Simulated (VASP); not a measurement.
# ZrO2 (Fm-3m) in VASP: notebook

Runs on ZrO2. Level: LDA. Tasks: single point.

All numbers are computed with VASP 6.6.1; they aren't measurements. Logs are shortened: lines on timing, memory, paths and dates and some standing lists are left out, and cuts for length are marked.

**1. The cell of the first run**

Symmetry: Fm-3m, No. 225, cubic system. Conventional cell: a = 5.026 Å, b = 5.026 Å, c = 5.026 Å, α = 90.00°, β = 90.00°, γ = 90.00°. Zr (site symmetry m-3m) has 8 O at 2.18 Å within 2.9 Å. O (site symmetry -43m) has 4 Zr at 2.18 Å and 6 O at 2.51 Å within 2.9 Å.

**2. Single point, LDA**

File INCAR:

```
SYSTEM = ZrO2
PREC = Accurate ; ENCUT = 600
EDIFF = 1E-6 ; ISMEAR = 0
SIGMA = 0.02 ; LREAL = .FALSE.
LASPH = .TRUE. ; NELM = 120
ALGO = Normal ; ISIF = 2
LWAVE = .FALSE. ; LCHARG = .FALSE.
NBANDS = 19 ; GGA_COMPAT = .FALSE.
```

File KPOINTS:

```
Automatic mesh
0
G
  8 8 8
  0 0 0
```

File POSCAR:

```
ZrO2
1.0
    0.0000000000      2.5132362047      2.5132362047
    2.5132362047      0.0000000000      2.5132362047
    2.5132362047      2.5132362047      0.0000000000
Zr O
1 2
Direct
    0.0000000000      0.0000000000      0.0000000000
    0.2500000000      0.2500000000      0.2500000000
    0.7500000000      0.7500000000      0.7500000000
```

Potentials or basis: VASP PAW LDA potentials, release 64 (Zr_sv, O).

Started as:

```
> cat potpaw_LDA.64/Zr_sv/POTCAR potpaw_LDA.64/O/POTCAR > POTCAR
> mpirun -np 1 vasp_std > vasp.out
```

OUTCAR:

```text
SYSTEM = ZrO2
   PREC = Accurate
   ENCUT = 600
   EDIFF = 1E-6
   ISMEAR = 0
   LREAL = .FALSE.
   LASPH = .TRUE.
   NELM = 120
   ISIF = 2

 ion  position               nearest neighbor table
   1  0.000  0.000  0.000-   3 2.18   3 2.18   3 2.18   2 2.18   3 2.18   2 2.18   2 2.18   2 2.18

   2  0.250  0.250  0.250-   1 2.18   1 2.18   1 2.18   1 2.18
   3  0.750  0.750  0.750-   1 2.18   1 2.18   1 2.18   1 2.18

  LATTYP: Found a face centered cubic cell.
 ALAT       =     5.0264724094

  Lattice vectors:

 A1 = (   0.0000000000,   2.5132362047,   2.5132362047)
 A2 = (   2.5132362047,   0.0000000000,   2.5132362047)
 A3 = (   2.5132362047,   2.5132362047,   0.0000000000)

Analysis of symmetry for initial positions (statically):
=====================================================================
 Subroutine PRICEL returns:
 Original cell was already a primitive cell.

 Routine SETGRP: Setting up the symmetry group for a
 face centered cubic supercell.

 Subroutine GETGRP returns: Found 48 space group operations
 (whereof 48 operations were pure point group operations)
 out of a pool of 48 trial point group operations.

The static configuration has the point symmetry O_h .

Analysis of symmetry for dynamics (positions and initial velocities):
=====================================================================
 Subroutine PRICEL returns:
 Original cell was already a primitive cell.

 Routine SETGRP: Setting up the symmetry group for a
 face centered cubic supercell.

 Subroutine GETGRP returns: Found 48 space group operations
 (whereof 48 operations were pure point group operations)
 out of a pool of 48 trial point group operations.

The dynamic configuration has the point symmetry O_h .

 Subroutine INISYM returns: Found 48 space group operations
 (whereof 48 operations are pure point group operations),
 and found     1 'primitive' translations

----------------------------------------------------------------------------------------

                                     Primitive cell

  volume of cell :      31.7490

  direct lattice vectors                    reciprocal lattice vectors
     0.000000000  2.513236205  2.513236205    -0.198946680  0.198946680  0.198946680
     2.513236205  0.000000000  2.513236205     0.198946680 -0.198946680  0.198946680
     2.513236205  2.513236205  0.000000000     0.198946680  0.198946680 -0.198946680

  length of vectors
     3.554252726  3.554252726  3.554252726     0.344585758  0.344585758  0.344585758

  position of ions in fractional coordinates (direct lattice)
     0.000000000  0.000000000  0.000000000
     0.250000000  0.250000000  0.250000000
     0.750000000  0.750000000  0.750000000

  ion indices of the primitive-cell ions
   primitive index   ion index
                 1           1
                 2           2
                 3           3

----------------------------------------------------------------------------------------

 KPOINTS: Automatic mesh

Automatic generation of k-mesh.
 Grid dimensions read from file:
 generate k-points for:    8    8    8

 Generating k-lattice:

  Cartesian coordinates                     Fractional coordinates (reciprocal lattice)
    -0.024868335  0.024868335  0.024868335     0.125000000  0.000000000  0.000000000
     0.024868335 -0.024868335  0.024868335     0.000000000  0.125000000  0.000000000
     0.024868335  0.024868335 -0.024868335     0.000000000  0.000000000  0.125000000

  Length of vectors
     0.043073220  0.043073220  0.043073220

  Shift w.r.t. Gamma in fractional coordinates (k-lattice)
     0.000000000  0.000000000  0.000000000

 Subroutine IBZKPT returns following result:
 ===========================================

 Found     29 irreducible k-points:

 Following reciprocal coordinates:
            Coordinates               Weight
  0.000000  0.000000  0.000000      1.000000
  0.125000  0.000000  0.000000      8.000000
  0.250000  0.000000  0.000000      8.000000
  0.375000  0.000000  0.000000      8.000000
  0.500000  0.000000  0.000000      4.000000
  0.125000  0.125000  0.000000      6.000000
[... 16 lines left out ...]
  0.500000  0.250000  0.125000     48.000000
 -0.375000  0.250000  0.125000     24.000000
 [... further k-points ...]
   k-points           NKPTS =     29   k-points in BZ     NKDIM =     29   number of bands    NBANDS=     19
   number of dos      NEDOS =    301   number of ions     NIONS =      3
   total plane-waves  NPLWV =  21952
   dimension x,y,z NGX =    28 NGY =   28 NGZ =   28
   dimension x,y,z NGXF=    56 NGYF=   56 NGZF=   56
   ions per type =               1   2
   NGX,Y,Z   is equivalent  to a cutoff of  13.10, 13.10, 13.10 a.u.
   NGXF,Y,Z  is equivalent  to a cutoff of  26.19, 26.19, 26.19 a.u.
 SYSTEM =  ZrO2
   PREC   = accura    normal or accurate (medium, high low for compatibility)
   ISTART =      0    job   : 0-new  1-cont  2-samecut
   ICHARG =      2    charge: 1-file 2-atom 10-const
   ISPIN  =      1    spin polarized calculation?
   LNONCOLLINEAR =      F non collinear calculations
   LSORBIT =      F    spin-orbit coupling
   LASPH  =      T    aspherical Exc in radial PAW
   ENCUT  =  600.0 eV  44.10 Ry    6.64 a.u.   7.10  7.10  7.10*2*pi/ulx,y,z
   NELM   =    120;   NELMIN=  2; NELMDL= -5     # of ELM steps
   EDIFF  = 0.1E-05   stopping-criterion for ELM
   LREAL  =      F    real-space projection
   EDIFFG = 0.1E-04   stopping-criterion for IOM
   NSW    =      0    number of steps for IOM
   IBRION =     -1    ionic relax: 0-MD 1-quasi-New 2-CG
   NFREE  =      0    steps in history (QN), initial steepest desc. (CG)
   ISIF   =      2    stress and relaxation
   ISYM   =      2    0-nonsym 1-usesym 2-fastsym
   POTIM  = 0.5000    time-step for ionic-motion
   TEBEG  =    0.0;   TEEND  =   0.0 temperature during run
   PSTRESS=    0.0 pullay stress
   NELECT =      24.0000    total number of electrons
   NUPDOWN=      -1.0000    fix difference up-down
   EMIN   =  10.00;   EMAX   =-10.00  energy-range for DOS
   EFERMI =   0.00;   METHOD = LEGACY
   ISMEAR =     0;   SIGMA  =   0.02  broadening in eV -4-tet -1-fermi 0-gaus
   EFERMI_NEDOS =   21; number of points for ismear=-14 and -15
   IALGO  =     38    algorithm
   IMIX   =      4    mixing-type and parameters
     AMIX     =   0.40;   BMIX     =  1.00
     AMIX_MAG =   1.60;   BMIX_MAG =  1.00
  volume/ion in A,a.u.               =      10.58        71.42
  Fermi-wavevector in a.u.,A,eV,Ry     =   1.491312  2.818172 30.259526  2.224012
  Thomas-Fermi vector in A             =   2.603983
   LORBIT       =      0    0 simple, 1 ext, 2 COOP (PROOUT), +10 PAW based schemes
   GGA     = CA    functional components
   LHFCALC =     F    Hartree Fock is set to
   AEXX    =    0.0000 exact exchange contribution
   IVDW    =     0    specifies the selected vdW correction
   LEPSILON=     F    determine dielectric tensor
   LRPA    =     F    only Hartree local field effects (RPA)
 non-spin polarized calculation
 Gauss-broadening in eV      SIGMA  =   0.02
  energy-cutoff  :      600.00
  volume of cell :       31.75
 maximum number of plane-waves:      1068
   NGX = 15   NGY = 15   NGZ = 15

 number of electron      23.9999996 magnetization

 Free energy of the ion-electron system (eV)
  ---------------------------------------------------
  ext. energy  EPLUGINS =         0.00000000
  ---------------------------------------------------
  free energy    TOTEN  =       -31.37224165 eV

  energy without entropy =      -31.37224165  energy(sigma->0) =      -31.37224165

 E-fermi :   7.6305     XC(G=0): -12.4753

 val. band max:        7.3772050984   @ k =   0.5000   0.5000   0.0000
 cond. band min:      10.7074230505   @ k =   0.0000   0.0000   0.0000
 fundamental gap:      3.3302179520
 Fermi energy:         7.6304629021

 k-point     1 :       0.0000    0.0000    0.0000
  band No.  band energies     occupation
      1     -40.1865      2.00000
      2     -18.1775      2.00000
      3     -18.1775      2.00000
      4     -18.1775      2.00000
      5     -10.7304      2.00000
      6      -7.9181      2.00000
[... 11 lines left out ...]
     18      17.2320      0.00000
     19      21.7533      0.00000

 k-point     2 :       0.1250    0.0000    0.0000
  band No.  band energies     occupation
      1     -40.1777      2.00000
      2     -18.3154      2.00000
      3     -18.1901      2.00000
      4     -18.1901      2.00000
      5     -10.4811      2.00000
      6      -8.0988      2.00000
[... 11 lines left out ...]
     18      16.9791      0.00000
     19      21.4862      0.00000

 k-point     3 :       0.2500    0.0000    0.0000
  band No.  band energies     occupation
      1     -40.1566      2.00000
      2     -18.6219      2.00000
      3     -18.2205      2.00000
      4     -18.2205      2.00000
      5      -9.9600      2.00000
      6      -8.4031      2.00000
[... 11 lines left out ...]
     18      16.7094      0.00000
     19      20.8846      0.00000

 k-point     4 :       0.3750    0.0000    0.0000
  band No.  band energies     occupation
      1     -40.1354      2.00000
      2     -18.8988      2.00000
      3     -18.2505      2.00000
      4     -18.2505      2.00000
      5      -9.7036      2.00000
      6      -8.3750      2.00000
[... 11 lines left out ...]
     18      16.7802      0.00000
     19      21.1102      0.00000

 k-point     5 :       0.5000    0.0000    0.0000
  band No.  band energies     occupation
      1     -40.1265      2.00000
      2     -19.0065      2.00000
      3     -18.2628      2.00000
      4     -18.2628      2.00000
      5      -9.7096      2.00000
      6      -8.2311      2.00000
[... 11 lines left out ...]
     18      16.2471      0.00000
     19      21.7277      0.00000

 k-point     6 :       0.1250    0.1250    0.0000
  band No.  band energies     occupation
      1     -40.1748      2.00000
      2     -18.3310      2.00000
      3     -18.2093      2.00000
      4     -18.2093      2.00000
      5     -10.3905      2.00000
      6      -8.1649      2.00000
[... 11 lines left out ...]
     18      16.9227      0.00000
     19      21.5738      0.00000

 k-point     7 :       0.2500    0.1250    0.0000
  band No.  band energies     occupation
      1     -40.1579      2.00000
      2     -18.5578      2.00000
      3     -18.2452      2.00000
      4     -18.2441      2.00000
      5      -9.9262      2.00000
      6      -8.4534      2.00000
[... 11 lines left out ...]
     18      16.7318      0.00000
     19      21.4175      0.00000

 k-point     8 :       0.3750    0.1250    0.0000
  band No.  band energies     occupation
      1     -40.1367      2.00000
      2     -18.8160      2.00000
      3     -18.3025      2.00000
      4     -18.2741      2.00000
      5      -9.5421      2.00000
      6      -8.5529      2.00000
[... 256 lines left out ...]
 k-point    20 :      -0.3750    0.3750    0.0000
  band No.  band energies     occupation
      1     -40.1084      2.00000
      2     -18.8935      2.00000
      3     -18.6103      2.00000
      4     -18.3496      2.00000
      5      -9.0689      2.00000
      6      -8.5264      2.00000
[... 11 lines left out ...]
     18      19.5698      0.00000
     19      22.4178      0.00000

 k-point    21 :       0.5000    0.5000    0.0000
  band No.  band energies     occupation
      1     -40.1068      2.00000
      2     -19.0681      2.00000
      3     -18.3911      2.00000
      4     -18.3911      2.00000
      5      -9.2932      2.00000
      6      -8.3020      2.00000
[... 11 lines left out ...]
     18      21.1073      0.00000
     19      21.1817      0.00000

 k-point    22 :       0.3750    0.2500    0.1250
  band No.  band energies     occupation
      1     -40.1408      2.00000
      2     -18.7159      2.00000
      3     -18.3564      2.00000
      4     -18.2605      2.00000
      5      -9.4631      2.00000
      6      -8.6939      2.00000
[... 11 lines left out ...]
     18      17.3144      0.00000
     19      21.7697      0.00000

 k-point    23 :       0.5000    0.2500    0.1250
  band No.  band energies     occupation
      1     -40.1237      2.00000
      2     -18.8464      2.00000
      3     -18.4680      2.00000
      4     -18.2950      2.00000
      5      -9.2093      2.00000
      6      -8.6713      2.00000
[... 11 lines left out ...]
     18      18.0072      0.00000
     19      22.0006      0.00000

 k-point    24 :      -0.3750    0.2500    0.1250
  band No.  band energies     occupation
      1     -40.1166      2.00000
      2     -18.8952      2.00000
      3     -18.5144      2.00000
      4     -18.3119      2.00000
      5      -9.2407      2.00000
      6      -8.5092      2.00000
[... 11 lines left out ...]
     18      18.0253      0.00000
     19      22.2988      0.00000

 [... further k-points ...]

------------------------ aborting loop because EDIFF is reached ----------------------------------------

  FORCE on cell =-STRESS in cart. coord.  units (eV):
  Direction    XX          YY          ZZ          XY          YZ          ZX
  --------------------------------------------------------------------------------------
  -------------------------------------------------------------------------------------
  Total        0.1092791      0.1092791      0.1092791      0.0000000      0.0000000     -0.0000000
  in kB        5.5146458      5.5146458      5.5146458      0.0000000      0.0000000     -0.0000000
  external PRESSURE =       5.5146458 kB  Pullay stress =       0.0000000 kB

 VOLUME and BASIS-vectors are now :
 -----------------------------------------------------------------------------
  energy-cutoff  :      600.00
  volume of cell :       31.75
      direct lattice vectors                 reciprocal lattice vectors
     0.000000000  2.513236205  2.513236205    -0.198946680  0.198946680  0.198946680
     2.513236205  0.000000000  2.513236205     0.198946680 -0.198946680  0.198946680
     2.513236205  2.513236205  0.000000000     0.198946680  0.198946680 -0.198946680

 POSITION                                       TOTAL-FORCE (eV/Angst)
 -----------------------------------------------------------------------------------
      0.00000      0.00000      0.00000        -0.000000      0.000000     -0.000000
      1.25662      1.25662      1.25662         0.000000      0.000000      0.000000
      3.76985      3.76985      3.76985        -0.000000     -0.000000     -0.000000
 -----------------------------------------------------------------------------------
    total drift:                                0.000000      0.000000      0.000000

  FREE ENERGIE OF THE ION-ELECTRON SYSTEM (eV)
  ---------------------------------------------------
  free  energy   TOTEN  =       -31.3722416469 eV

  energy  without entropy=      -31.3722416469  energy(sigma->0) =      -31.37224165
```

Run time: 38 s. Hardware: 1 thread of Intel Xeon 8259CL, shared host; peak memory 0.15 GiB.

What came out:

```yaml
Free_energy: -31.3722 eV
Pressure: 0.6 GPa
Band_gap_on_the_k_mesh: 3.33 eV (least direct gap 3.79 eV)
```

A k mesh can miss the band edges.

[end of part 1 of 2]
